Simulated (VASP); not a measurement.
# Os (Im-3m) in VASP: a series of runs, part 2 of 2

VASP 6.6.1. The steps go on from the part before.

## Step 3: Relaxation of cell and atoms, LDA, target pressure 380 GPa, at which the enthalpy is minimised

This run uses another cell than the first one, of 9.57 Å³/atom.

Input file INCAR:

```
ALGO = Normal ; EDIFF = 1E-7
EDIFFG = -0.005 ; ENCUT = 600
GGA = CA ; GGA_COMPAT = F
IBRION = 2 ; ISIF = 3
ISMEAR = -1 ; LASPH = T
LCHARG = F ; LREAL = F
LWAVE = F ; NELM = 120
NELMIN = 4 ; NSW = 32
PREC = Accurate ; PSTRESS = 3800.0
SIGMA = 0.05
```

Input file KPOINTS:

```
k-points
0
Gamma
  20 20 20
```

Input file POSCAR:

```
Os
1.0
   -1.3375190328      1.3375190328      1.3375190328
    1.3375190328     -1.3375190328      1.3375190328
    1.3375190328      1.3375190328     -1.3375190328
Os
1
Direct
    0.0000000000      0.0000000000      0.0000000000
```

Potentials or basis: VASP PAW LDA potentials, release 64 (Os).

On the command line:

```sh
$ cat potpaw_LDA.64/Os/POTCAR > POTCAR
$ mpirun -np 1 vasp_std > vasp.out
```

OUTCAR:

```text
EDIFF = 1E-7
   EDIFFG = -0.005
   ENCUT = 600
   GGA = CA
   IBRION = 2
   ISIF = 3
   ISMEAR = -1
   LASPH = T
   LREAL = F
   NELM = 120
   NELMIN = 4
   NSW = 32
   PREC = Accurate
   PSTRESS = 3800.0

 ion  position               nearest neighbor table
   1  0.000  0.000  0.000-

  LATTYP: Found a body centered cubic cell.
 ALAT       =     2.6750380656

  Lattice vectors:

 A1 = (  -1.3375190328,   1.3375190328,   1.3375190328)
 A2 = (   1.3375190328,  -1.3375190328,   1.3375190328)
 A3 = (   1.3375190328,   1.3375190328,  -1.3375190328)

Analysis of symmetry for initial positions (statically):
=====================================================================
 Subroutine PRICEL returns:
 Original cell was already a primitive cell.

 Routine SETGRP: Setting up the symmetry group for a
 body centered cubic supercell.

 Subroutine GETGRP returns: Found 48 space group operations
 (whereof 48 operations were pure point group operations)
 out of a pool of 48 trial point group operations.

The static configuration has the point symmetry O_h .

Analysis of symmetry for dynamics (positions and initial velocities):
=====================================================================
 Subroutine PRICEL returns:
 Original cell was already a primitive cell.

 Routine SETGRP: Setting up the symmetry group for a
 body centered cubic supercell.

 Subroutine GETGRP returns: Found 48 space group operations
 (whereof 48 operations were pure point group operations)
 out of a pool of 48 trial point group operations.

The dynamic configuration has the point symmetry O_h .

 Subroutine INISYM returns: Found 48 space group operations
 (whereof 48 operations are pure point group operations),
 and found     1 'primitive' translations

----------------------------------------------------------------------------------------

                                     Primitive cell

  volume of cell :       9.5711

  direct lattice vectors                    reciprocal lattice vectors
    -1.337519033  1.337519033  1.337519033     0.000000000  0.373826456  0.373826456
     1.337519033 -1.337519033  1.337519033     0.373826456  0.000000000  0.373826456
     1.337519033  1.337519033 -1.337519033     0.373826456  0.373826456  0.000000000

  length of vectors
     2.316650921  2.316650921  2.316650921     0.528670444  0.528670444  0.528670444

  position of ions in fractional coordinates (direct lattice)
     0.000000000  0.000000000  0.000000000

  ion indices of the primitive-cell ions
   primitive index   ion index
                 1           1

----------------------------------------------------------------------------------------

 KPOINTS: k-points

Automatic generation of k-mesh.
 Grid dimensions read from file:
 generate k-points for:   20   20   20

 Generating k-lattice:

  Cartesian coordinates                     Fractional coordinates (reciprocal lattice)
     0.000000000  0.018691323  0.018691323     0.050000000  0.000000000  0.000000000
     0.018691323  0.000000000  0.018691323     0.000000000  0.050000000  0.000000000
     0.018691323  0.018691323  0.000000000     0.000000000  0.000000000  0.050000000

  Length of vectors
     0.026433522  0.026433522  0.026433522

  Shift w.r.t. Gamma in fractional coordinates (k-lattice)
     0.000000000  0.000000000  0.000000000

 Subroutine IBZKPT returns following result:
 ===========================================

 Found    256 irreducible k-points:

 Following reciprocal coordinates:
            Coordinates               Weight
  0.000000  0.000000  0.000000      1.000000
  0.050000  0.000000  0.000000     12.000000
  0.100000  0.000000  0.000000     12.000000
  0.150000  0.000000  0.000000     12.000000
  0.200000  0.000000  0.000000     12.000000
  0.250000  0.000000  0.000000     12.000000
[... 16 lines left out ...]
  0.200000  0.100000  0.000000     48.000000
  0.250000  0.100000 -0.000000     48.000000
 [... further k-points ...]
   k-points           NKPTS =    256   k-points in BZ     NKDIM =    256   number of bands    NBANDS=      8
   number of dos      NEDOS =    301   number of ions     NIONS =      1
   total plane-waves  NPLWV =   8000
   dimension x,y,z NGX =    20 NGY =   20 NGZ =   20
   dimension x,y,z NGXF=    40 NGYF=   40 NGZF=   40
   ions per type =               1
   NGX,Y,Z   is equivalent  to a cutoff of  14.35, 14.35, 14.35 a.u.
   NGXF,Y,Z  is equivalent  to a cutoff of  28.70, 28.70, 28.70 a.u.
 SYSTEM =  unknown system
   PREC   = accura    normal or accurate (medium, high low for compatibility)
   ISTART =      0    job   : 0-new  1-cont  2-samecut
   ICHARG =      2    charge: 1-file 2-atom 10-const
   ISPIN  =      1    spin polarized calculation?
   LNONCOLLINEAR =      F non collinear calculations
   LSORBIT =      F    spin-orbit coupling
   LASPH  =      T    aspherical Exc in radial PAW
   ENCUT  =  600.0 eV  44.10 Ry    6.64 a.u.   4.63  4.63  4.63*2*pi/ulx,y,z
   NELM   =    120;   NELMIN=  4; NELMDL= -5     # of ELM steps
   EDIFF  = 0.1E-06   stopping-criterion for ELM
   LREAL  =      F    real-space projection
   EDIFFG = -.5E-02   stopping-criterion for IOM
   NSW    =     32    number of steps for IOM
   IBRION =      2    ionic relax: 0-MD 1-quasi-New 2-CG
   NFREE  =      1    steps in history (QN), initial steepest desc. (CG)
   ISIF   =      3    stress and relaxation
   ISYM   =      2    0-nonsym 1-usesym 2-fastsym
   POTIM  = 0.5000    time-step for ionic-motion
   TEBEG  =    0.0;   TEEND  =   0.0 temperature during run
   PSTRESS= 3800.0 pullay stress
   NELECT =       8.0000    total number of electrons
   NUPDOWN=      -1.0000    fix difference up-down
   EMIN   =  10.00;   EMAX   =-10.00  energy-range for DOS
   EFERMI =   0.00;   METHOD = LEGACY
   ISMEAR =    -1;   SIGMA  =   0.05  broadening in eV -4-tet -1-fermi 0-gaus
   EFERMI_NEDOS =   21; number of points for ismear=-14 and -15
   IALGO  =     38    algorithm
   IMIX   =      4    mixing-type and parameters
     AMIX     =   0.40;   BMIX     =  1.00
     AMIX_MAG =   1.60;   BMIX_MAG =  1.00
  volume/ion in A,a.u.               =       9.57        64.59
  Fermi-wavevector in a.u.,A,eV,Ry     =   1.542120  2.914184 32.356482  2.378134
  Thomas-Fermi vector in A             =   2.647970
   LORBIT       =      0    0 simple, 1 ext, 2 COOP (PROOUT), +10 PAW based schemes
   GGA     = CA    functional components
   LHFCALC =     F    Hartree Fock is set to
   AEXX    =    0.0000 exact exchange contribution
   IVDW    =     0    specifies the selected vdW correction
   LEPSILON=     F    determine dielectric tensor
   LRPA    =     F    only Hartree local field effects (RPA)
 conjugate gradient relaxation of ions
 non-spin polarized calculation
  energy-cutoff  :      600.00
  volume of cell :        9.57
 maximum number of plane-waves:       333
   NGX =  9   NGY =  9   NGZ =  9

--------------------------------------- Ionic step        1  -------------------------------------------

 number of electron       8.0000001 magnetization

 Free energy of the ion-electron system (eV)
  ---------------------------------------------------
  ext. energy  EPLUGINS =         0.00000000
  ---------------------------------------------------
  free energy    TOTEN  =        -7.73517136 eV

  energy without entropy =       -7.72661603  energy(sigma->0) =       -7.73089370

------------------------ aborting loop because EDIFF is reached ----------------------------------------

  FORCE on cell =-STRESS in cart. coord.  units (eV):
  Direction    XX          YY          ZZ          XY          YZ          ZX
  --------------------------------------------------------------------------------------
  -------------------------------------------------------------------------------------
  Total       23.7613563     23.7613563     23.7613563      0.0000000      0.0000000      0.0000000
  in kB     3977.6073171   3977.6073171   3977.6073171      0.0000000      0.0000000      0.0000000
  external PRESSURE =     177.6073171 kB  Pullay stress =    3800.0000000 kB
[... 98 lines left out ...]
--------------------------------------- Ionic step        4  -------------------------------------------

 number of electron       8.0000001 magnetization

 Free energy of the ion-electron system (eV)
  ---------------------------------------------------
  ext. energy  EPLUGINS =         0.00000000
  ---------------------------------------------------
  free energy    TOTEN  =        -7.95869023 eV

  energy without entropy =       -7.95005888  energy(sigma->0) =       -7.95437456

 E-fermi :  16.5033     XC(G=0): -16.3324

 val. band max:       16.4971619307   @ k =   0.3500   0.1000   0.0500
 cond. band min:      16.5069566571   @ k =  -0.1000   0.1000   0.0500
 fundamental gap:      0.0097947264
 Fermi energy:        16.5032915813

 k-point     1 :       0.0000    0.0000    0.0000
  band No.  band energies     occupation
      1       1.8827      2.00000
      2      10.6825      2.00000
      3      10.6825      2.00000
      4      10.6826      2.00000
      5      16.1006      1.99936
      6      16.1006      1.99936
      7      32.6104      0.00000
      8      32.6104      0.00000
[... 243 lines left out ...]
 k-point    24 :       0.2500    0.1000   -0.0000
  band No.  band energies     occupation
      1       5.4605      2.00000
      2       8.2027      2.00000
      3      10.8617      2.00000
      4      15.0426      2.00000
      5      17.2702      0.00000
      6      18.3035      0.00000
      7      33.1940      0.00000
      8      36.9875      0.00000

 [... further k-points ...]
[... 5 lines left out ...]
  --------------------------------------------------------------------------------------
  -------------------------------------------------------------------------------------
  Total       22.9183803     22.9183803     22.9183803     -0.0000000     -0.0000000     -0.0000000
  in kB     3799.9267979   3799.9267979   3799.9267979     -0.0000000     -0.0000000     -0.0000000
  external PRESSURE =      -0.0732021 kB  Pullay stress =    3800.0000000 kB
[... 20 lines left out ...]
  energy  without entropy=       -7.9500588828  energy(sigma->0) =       -7.95437456

  enthalpy is  TOTEN    =        14.9601315782 eV   P V=       22.9188218075

 reached required accuracy - stopping structural energy minimisation
```

Wall time 50 s (1 thread of Intel Xeon 8481C, shared host); peak memory 0.15 GiB.

What came out:

```
Free energy                                                : -7.9587 eV
Relaxed volume                                             : 9.66 Å³/atom
Relaxed cell                                               : a = 2.324 Å, b = 2.324 Å, c = 2.324 Å, α = 109.47°, β = 109.47°, γ = 109.47°
Space group after relaxing (to 0.1 Å)                      : Im-3m (No. 229)
Energy change on relaxing (the run minimises the enthalpy) : -223.5 meV/atom
Ionic steps                                                : 4
Pressure after relaxing                                    : 380.0 GPa
Band gap on the k mesh                                     : zero (bands 4 and 5 overlap by 8.90 eV)
```

The path:
| step | energy change (eV) | largest force (eV/Å) | pressure (GPa) | volume (Å³) |
| --- | --- | --- | --- | --- |
| 1 | 0.0000 | 0.0000 | 397.76 | 9.57 |
| 2 | -2.6502 | 0.0000 | 175.85 | 11.12 |
| 3 | -0.2426 | 0.0000 | 378.47 | 9.67 |
| 4 | -0.2235 | 0.0000 | 379.99 | 9.66 |

Final structure:
```
Os
1.0
    -1.34180    1.34180    1.34180
     1.34180   -1.34180    1.34180
     1.34180    1.34180   -1.34180
Os
1
Direct
  0.00000 0.00000 0.00000
```

Levels at points of the mesh, in eV from the Fermi level:
| k point | band 1 | band 2 | band 3 | band 4 | band 5 | band 6 | band 7 | band 8 |
| --- | --- | --- | --- | --- | --- | --- | --- | --- |
| (0.00, 0.00, 0.00) | -14.62 | -5.82 | -5.82 | -5.82 | -0.40 | -0.40 | 16.11 | 16.11 |
| (0.50, 0.00, 0.00) | -12.55 | -9.49 | -0.19 | 0.81 | 1.19 | 6.39 | 12.49 | 16.23 |
| (0.50, 0.50, 0.50) | -12.98 | -12.98 | 4.63 | 4.63 | 4.63 | 10.96 | 10.96 | 10.96 |

Caveat: the cell is relaxed towards a set pressure, so the run minimises the enthalpy, not the energy; spin-orbit coupling is left out, which moves the levels of the heavy elements.
